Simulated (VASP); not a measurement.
Write the native input for VASP 6.6.1 that does the following.

```
Task                   : single point
Functional             : PBE
Potentials or basis    : VASP PAW PBE potentials, release 64 (Nd_3, Bi_d, S), 4f in core
Cutoff                 : 500 eV
k mesh                 : 8 × 8 × 8
Occupations            : gaussian, width 0.1 eV
Spin                   : no spin polarisation
Dipole correction      : no
Further INCAR settings : ALGO = Normal; EDIFF = 1e-06; NBANDS = 38
```

The structure of NdBi2S3 lies in POSCAR:

```
NdBi2S3
1.0
   -2.8089133400      2.8089133400      5.7788381276
    2.8089133400     -2.8089133400      5.7788381276
    2.8089133400      2.8089133400     -5.7788381276
Nd Bi S
1 2 3
Direct
    0.1520276623      0.1520276623      0.0000000000
    0.8506835170      0.3506835170      0.5000000000
    0.3506835170      0.8506835170      0.5000000000
    0.6272434176      0.1272434176      0.5000000000
    0.1272434176      0.6272434176      0.5000000000
    0.9033937085      0.9033937085      0.0000000000
```

The input as run:

INCAR

```
ALGO = Normal
EDIFF = 1E-6
ENCUT = 500
GGA = PE
GGA_COMPAT = F
ISIF = 2
ISMEAR = 0
LASPH = T
LCHARG = F
LMAXMIX = 6
LREAL = F
LWAVE = F
NBANDS = 38
NELM = 200
PREC = Accurate
SIGMA = 0.1
```

KPOINTS

```
k-points
0
Gamma
  8 8 8
```

Potentials or basis: VASP PAW PBE potentials, release 64 (Nd_3, Bi_d, S), 4f in core.

The run is started by

```sh
$ cat potpaw_PBE.64/Nd_3/POTCAR potpaw_PBE.64/Bi_d/POTCAR potpaw_PBE.64/S/POTCAR > POTCAR
$ mpirun -np 1 vasp_std > vasp.out
```

It gave:

```json
{
  "Pressure": "0.0 GPa",
  "Largest force": "0.009 eV/Å",
  "Band gap on the k mesh": "zero (an odd number of electrons rules out a gap without spin polarisation)"
}
```

Caveat: spin-orbit coupling is left out, which moves the levels of the heavy elements; the 4f electrons are frozen in the core, so they carry no moment and show no levels; an odd number of electrons without spin polarisation forces a metal; a magnetic or distorted state may lie lower; the run has no spin polarisation.

Run time: 7.7 min on 1 thread of Intel(R) Xeon(R) 6975P-C (Granite Rapids), with other jobs on the host, peak memory 0.62 GiB.
